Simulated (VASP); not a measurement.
# Be3Te2Se (P6/mmm) in VASP: relaxation of cell and atoms with PBE

Aim: the relaxation of cell and atoms of Be3Te2Se with PBE.

All numbers are computed with VASP 6.6.1; they aren't measurements. Logs are shortened: lines on timing, memory, paths and dates and some standing lists are left out, and cuts for length are marked.

## (1) The cell of the first run

The structure is hexagonal, space group P6/mmm (No. 191). The conventional cell has a = 6.104 Å, b = 6.104 Å, c = 4.549 Å, α = 90.00°, β = 90.00°, γ = 120.00°. Be (site symmetry mmm) has 2 Te at 1.76 Å within 2.3 Å. Within 2.3 Å of Te (site symmetry -6m2) lie 3 Be at 1.76 Å. Se (site symmetry 6/mmm) has 12 Be at 3.81 Å and 12 Te at 4.19 Å and 2 Se at 4.55 Å within 5.0 Å.

The cell was generated, and may not be a known phase.

## (2) Relaxation of cell and atoms, PBE

INCAR reads:

```
SYSTEM = Be3Te2Se
ALGO     = Normal         ! electronic algorithm
EDIFF    = 1E-7           ! SCF threshold, eV
EDIFFG   = -0.08          ! ionic threshold
ENCUT    = 600            ! plane-wave cutoff, eV
GGA      = PE             ! functional
GGA_COMPAT= .FALSE.      
IBRION   = 2              ! ionic algorithm
ISIF     = 3              ! what is computed and relaxed
ISMEAR   = 0              ! smearing method
LASPH    = .TRUE.         ! aspherical terms in the spheres
LCHARG   = .FALSE.        ! write CHGCAR
LREAL    = .FALSE.        ! projectors in reciprocal space
LWAVE    = .FALSE.        ! write WAVECAR
NELM     = 120            ! most SCF steps
NELMIN   = 4            
NSW      = 36             ! ionic steps
PREC     = Accurate       ! precision mode
SIGMA    = 0.15           ! smearing width, eV
```

KPOINTS reads:

```
k-points
0
G
  2 2 3
  0 0 0
```

POSCAR reads:

```
Be3Te2Se
1.0
    6.1038549700      0.0000000000      0.0000000000
   -3.0519274800      5.2860934600      0.0000000000
    0.0000000000      0.0000000000      4.5489273700
Be Te Se
3 2 1
Direct
    0.5000000000      0.0000000000      0.5000000000
    0.0000000000      0.5000000000      0.5000000000
    0.5000000000      0.5000000000      0.5000000000
    0.3333333300      0.6666666700      0.5000000000
    0.6666666700      0.3333333300      0.5000000000
    0.0000000000      0.0000000000      0.0000000000
```

Potentials or basis: VASP PAW PBE potentials, release 64 (Be, Te, Se).

The run is started by

```bash
> cat potpaw_PBE.64/Be/POTCAR potpaw_PBE.64/Te/POTCAR potpaw_PBE.64/Se/POTCAR > POTCAR
> mpirun -np 1 vasp_std > vasp.out
```

OUTCAR:

```text
SYSTEM = Be3Te2Se
   EDIFF = 1E-7
   EDIFFG = -0.08
   ENCUT = 600
   GGA = PE
   IBRION = 2
   ISIF = 3
   ISMEAR = 0
   LASPH = .TRUE.
   LREAL = .FALSE.
   NELM = 120
   NELMIN = 4
   NSW = 36
   PREC = Accurate

 ion  position               nearest neighbor table
   1  0.500  0.000  0.500-   4 1.76   5 1.76
   2  0.000  0.500  0.500-   4 1.76   5 1.76
   3  0.500  0.500  0.500-   4 1.76   5 1.76
   4  0.333  0.667  0.500-   1 1.76   2 1.76   3 1.76   5 3.52   5 3.52   5 3.52
   5  0.667  0.333  0.500-   1 1.76   2 1.76   3 1.76   4 3.52   4 3.52   4 3.52
   6  0.000  0.000  0.000-

  LATTYP: Found a hexagonal cell.
 ALAT       =     6.1038549700
 C/A-ratio  =     0.7452548254

  Lattice vectors:

 A1 = (   6.1038549700,   0.0000000000,   0.0000000000)
 A2 = (  -3.0519274800,   5.2860934600,   0.0000000000)
 A3 = (   0.0000000000,   0.0000000000,   4.5489273700)

Analysis of symmetry for initial positions (statically):
=====================================================================
 Subroutine PRICEL returns:
 Original cell was already a primitive cell.

 Routine SETGRP: Setting up the symmetry group for a
 hexagonal supercell.

 Subroutine GETGRP returns: Found 24 space group operations
 (whereof 24 operations were pure point group operations)
 out of a pool of 24 trial point group operations.

The static configuration has the point symmetry D_6h.

Analysis of symmetry for dynamics (positions and initial velocities):
=====================================================================
 Subroutine PRICEL returns:
 Original cell was already a primitive cell.

 Routine SETGRP: Setting up the symmetry group for a
 hexagonal supercell.

 Subroutine GETGRP returns: Found 24 space group operations
 (whereof 24 operations were pure point group operations)
 out of a pool of 24 trial point group operations.

The dynamic configuration has the point symmetry D_6h.

 Subroutine INISYM returns: Found 24 space group operations
 (whereof 24 operations are pure point group operations),
 and found     1 'primitive' translations

----------------------------------------------------------------------------------------

                                     Primitive cell

  volume of cell :     146.7736

  direct lattice vectors                    reciprocal lattice vectors
     6.103854970  0.000000000  0.000000000     0.163830891  0.094587809  0.000000000
    -3.051927480  5.286093460  0.000000000     0.000000000  0.189175619  0.000000000
     0.000000000  0.000000000  4.548927370     0.000000000  0.000000000  0.219832044

  length of vectors
     6.103854970  6.103854963  4.548927370     0.189175618  0.189175619  0.219832044

  position of ions in fractional coordinates (direct lattice)
     0.500000000  0.000000000  0.500000000
     0.000000000  0.500000000  0.500000000
     0.500000000  0.500000000  0.500000000
     0.333333330  0.666666670  0.500000000
     0.666666670  0.333333330  0.500000000
     0.000000000  0.000000000  0.000000000

  ion indices of the primitive-cell ions
   primitive index   ion index
                 1           1
                 2           2
                 3           3
                 4           4
                 5           5
                 6           6

----------------------------------------------------------------------------------------

 KPOINTS: k-points

Automatic generation of k-mesh.
 Grid dimensions read from file:
 generate k-points for:    2    2    3

 Generating k-lattice:

  Cartesian coordinates                     Fractional coordinates (reciprocal lattice)
     0.081915446  0.047293905  0.000000000     0.500000000  0.000000000  0.000000000
     0.000000000  0.094587809  0.000000000     0.000000000  0.500000000  0.000000000
     0.000000000  0.000000000  0.073277348     0.000000000  0.000000000  0.333333333

  Length of vectors
     0.094587809  0.094587809  0.073277348

  Shift w.r.t. Gamma in fractional coordinates (k-lattice)
     0.000000000  0.000000000  0.000000000

 Subroutine IBZKPT returns following result:
 ===========================================

 Found      4 irreducible k-points:

 Following reciprocal coordinates:
            Coordinates               Weight
  0.000000  0.000000  0.000000      1.000000
  0.500000 -0.000000  0.000000      3.000000
  0.000000  0.000000  0.333333      2.000000
  0.500000 -0.000000  0.333333      6.000000
   k-points           NKPTS =      4   k-points in BZ     NKDIM =      4   number of bands    NBANDS=     16
   number of dos      NEDOS =    301   number of ions     NIONS =      6
   total plane-waves  NPLWV =  90000
   dimension x,y,z NGX =    50 NGY =   50 NGZ =   36
   dimension x,y,z NGXF=   100 NGYF=  100 NGZF=   72
   ions per type =               3   2   1
   NGX,Y,Z   is equivalent  to a cutoff of  13.62, 13.62, 13.16 a.u.
   NGXF,Y,Z  is equivalent  to a cutoff of  27.24, 27.24, 26.31 a.u.
 SYSTEM =  Be3Te2Se
   PREC   = accura    normal or accurate (medium, high low for compatibility)
   ISTART =      0    job   : 0-new  1-cont  2-samecut
   ICHARG =      2    charge: 1-file 2-atom 10-const
   ISPIN  =      1    spin polarized calculation?
   LNONCOLLINEAR =      F non collinear calculations
   LSORBIT =      F    spin-orbit coupling
   LASPH  =      T    aspherical Exc in radial PAW
   ENCUT  =  600.0 eV  44.10 Ry    6.64 a.u.  12.19 12.19  9.09*2*pi/ulx,y,z
   NELM   =    120;   NELMIN=  4; NELMDL= -5     # of ELM steps
   EDIFF  = 0.1E-06   stopping-criterion for ELM
   LREAL  =      F    real-space projection
   EDIFFG = -.8E-01   stopping-criterion for IOM
   NSW    =     36    number of steps for IOM
   IBRION =      2    ionic relax: 0-MD 1-quasi-New 2-CG
   NFREE  =      1    steps in history (QN), initial steepest desc. (CG)
   ISIF   =      3    stress and relaxation
   ISYM   =      2    0-nonsym 1-usesym 2-fastsym
   POTIM  = 0.5000    time-step for ionic-motion
   TEBEG  =    0.0;   TEEND  =   0.0 temperature during run
   PSTRESS=    0.0 pullay stress
   NELECT =      24.0000    total number of electrons
   NUPDOWN=      -1.0000    fix difference up-down
   EMIN   =  10.00;   EMAX   =-10.00  energy-range for DOS
   EFERMI =   0.00;   METHOD = LEGACY
   ISMEAR =     0;   SIGMA  =   0.15  broadening in eV -4-tet -1-fermi 0-gaus
   EFERMI_NEDOS =   21; number of points for ismear=-14 and -15
   IALGO  =     38    algorithm
   IMIX   =      4    mixing-type and parameters
     AMIX     =   0.40;   BMIX     =  1.00
     AMIX_MAG =   1.60;   BMIX_MAG =  1.00
  volume/ion in A,a.u.               =      24.46       165.08
  Fermi-wavevector in a.u.,A,eV,Ry     =   0.895219  1.691718 10.903938  0.801417
  Thomas-Fermi vector in A             =   2.017523
   LORBIT       =      0    0 simple, 1 ext, 2 COOP (PROOUT), +10 PAW based schemes
   GGA     = PE    functional components
   LHFCALC =     F    Hartree Fock is set to
   AEXX    =    0.0000 exact exchange contribution
   IVDW    =     0    specifies the selected vdW correction
   LEPSILON=     F    determine dielectric tensor
   LRPA    =     F    only Hartree local field effects (RPA)
 conjugate gradient relaxation of ions
 non-spin polarized calculation
 Gauss-broadening in eV      SIGMA  =   0.15
  energy-cutoff  :      600.00
  volume of cell :      146.77
 maximum number of plane-waves:      4914
 NGX is ok and might be reduce to    50

--------------------------------------- Ionic step        1  -------------------------------------------

 number of electron      24.0000000 magnetization

 Free energy of the ion-electron system (eV)
  ---------------------------------------------------
  ext. energy  EPLUGINS =         0.00000000
  ---------------------------------------------------
  free energy    TOTEN  =        -2.13785506 eV

  energy without entropy =       -2.11197248  energy(sigma->0) =       -2.12491377

------------------------ aborting loop because EDIFF is reached ----------------------------------------

  FORCE on cell =-STRESS in cart. coord.  units (eV):
  Direction    XX          YY          ZZ          XY          YZ          ZX
  --------------------------------------------------------------------------------------
  -------------------------------------------------------------------------------------
  Total       66.3781630     66.3781629     -2.7073244      0.0000001      0.0000000     -0.0000000
  in kB      724.5823742    724.5823729    -29.5530853      0.0000007      0.0000000     -0.0000000
  external PRESSURE =     473.2038873 kB  Pullay stress =       0.0000000 kB
[... 25 lines left out ...]
  energy  without entropy=       -2.1119724789  energy(sigma->0) =       -2.12491377

--------------------------------------- Ionic step        2  -------------------------------------------

 number of electron      23.9999989 magnetization

 E-fermi :  -0.8139     XC(G=0):  -5.5924

 val. band max:       -0.9523240082   @ k =   0.0000   0.0000   0.3333
 cond. band min:      -0.7798302904   @ k =   0.5000  -0.0000   0.0000
 fundamental gap:      0.1724937178
 Fermi energy:        -0.8138616792

 k-point     1 :       0.0000    0.0000    0.0000
  band No.  band energies     occupation
      1     -11.9580      2.00000
      2     -11.8830      2.00000
      3     -11.5144      2.00000
      4      -5.2069      2.00000
      5      -5.2069      2.00000
      6      -4.1681      2.00000
[... 8 lines left out ...]
     15       0.5990      0.00000
     16       1.7423      0.00000
[... 128 lines left out ...]
  FREE ENERGIE OF THE ION-ELECTRON SYSTEM (eV)
  ---------------------------------------------------
  free  energy   TOTEN  =       -15.1657228419 eV

  energy  without entropy=      -15.1182347505  energy(sigma->0) =      -15.14197880

[... ionic steps 4 to 10 ...]

--------------------------------------- Ionic step       11  -------------------------------------------

 number of electron      23.9999997 magnetization

------------------------ aborting loop because EDIFF is reached ----------------------------------------

  FORCE on cell =-STRESS in cart. coord.  units (eV):
  Direction    XX          YY          ZZ          XY          YZ          ZX
  --------------------------------------------------------------------------------------
  -------------------------------------------------------------------------------------
  Total        0.5863663      0.5863663      0.0206118      0.0000000     -0.0000000     -0.0000000
  in kB        4.7489266      4.7489266      0.1669328      0.0000000     -0.0000000     -0.0000000
  external PRESSURE =       3.2215953 kB  Pullay stress =       0.0000000 kB
[... 65 lines left out ...]
  energy  without entropy=      -15.3547437677  energy(sigma->0) =      -15.36664036

--------------------------------------- Ionic step       13  -------------------------------------------

 number of electron      23.9999997 magnetization

 Free energy of the ion-electron system (eV)
  ---------------------------------------------------
  ext. energy  EPLUGINS =         0.00000000
  ---------------------------------------------------
  free energy    TOTEN  =       -15.38295808 eV

  energy without entropy =      -15.35335867  energy(sigma->0) =      -15.36815837

 E-fermi :   2.1307     XC(G=0):  -7.3239

 val. band max:        2.0965776081   @ k =   0.0000   0.0000   0.0000
 cond. band min:       2.2800324181   @ k =   0.0000   0.0000   0.3333
 fundamental gap:      0.1834548100
 Fermi energy:         2.1307305905

 k-point     1 :       0.0000    0.0000    0.0000
  band No.  band energies     occupation
      1     -11.0239      2.00000
      2     -10.8138      2.00000
      3      -9.2016      2.00000
      4      -4.1263      2.00000
      5      -4.1263      2.00000
      6      -3.1520      2.00000
[... 8 lines left out ...]
     15       3.3893      0.00000
     16       4.6674      0.00000
[... 88 lines left out ...]
  FREE ENERGIE OF THE ION-ELECTRON SYSTEM (eV)
  ---------------------------------------------------
  free  energy   TOTEN  =       -15.3829580780 eV

  energy  without entropy=      -15.3533586673  energy(sigma->0) =      -15.36815837

 reached required accuracy - stopping structural energy minimisation
```

It took 6.5 min on 1 thread of Intel Xeon 8481C, shared host; peak memory 0.3 GiB.

What came out:

* Free energy: -15.3830 eV
* Relaxed volume: 33.26 Å³/atom
* Relaxed cell: a = 7.717 Å, b = 7.717 Å, c = 3.870 Å, α = 90.00°, β = 90.00°, γ = 120.00°
* Space group after relaxing (to 0.1 Å): P6/mmm (No. 191)
* Energy gained by relaxing: 2207.5 meV/atom
* Ionic steps: 13
* Pressure after relaxing: 0.0 GPa
* Band gap on the k mesh: 0.18 eV (least direct gap 0.43 eV)

Step by step:
| step | energy change (eV) | largest force (eV/Å) | pressure (GPa) | volume (Å³) |
| --- | --- | --- | --- | --- |
| 1 | 0.0000 | 0.0000 | 47.32 | 146.77 |
| 2 | -9.9277 | 0.0000 | -3.98 | 337.74 |
| 3 | -13.0279 | 0.0000 | -0.85 | 233.89 |
| 4 | -13.0314 | 0.0000 | -0.60 | 231.96 |
| 5 | -13.0301 | 0.0000 | -0.34 | 230.08 |
| 6 | -13.0653 | 0.0000 | -0.31 | 226.37 |
| 7 | -13.1589 | 0.0000 | -0.14 | 215.25 |
| 8 | -13.2284 | 0.0000 | 0.58 | 193.03 |
| 9 | -13.2339 | 0.0000 | 0.16 | 202.34 |
| 10 | -13.2420 | 0.0000 | 0.28 | 198.81 |
| 11 | -13.2424 | 0.0000 | 0.32 | 197.83 |
| 12 | -13.2407 | 0.0000 | -0.33 | 201.75 |
| 13 | -13.2451 | 0.0000 | 0.03 | 199.56 |

Final structure:
```
CELL_PARAMETERS angstrom
7.71671 0.00000 0.00000
-3.85835 6.68286 0.00000
0.00000 0.00000 3.86965
ATOMIC_POSITIONS crystal
Be 0.50000 0.00000 0.50000
Be 0.00000 0.50000 0.50000
Be 0.50000 0.50000 0.50000
Te 0.33333 0.66667 0.50000
Te 0.66667 0.33333 0.50000
Se 0.00000 0.00000 0.00000
```

Caveat: the k points lie up to 0.54 Å⁻¹ apart in the final cell; the volume moved by over 15 % at a fixed basis, so the end points are rough; semilocal functionals underestimate gaps, and a narrow one can read as zero; spin-orbit coupling is left out, which moves the levels of the heavy elements.
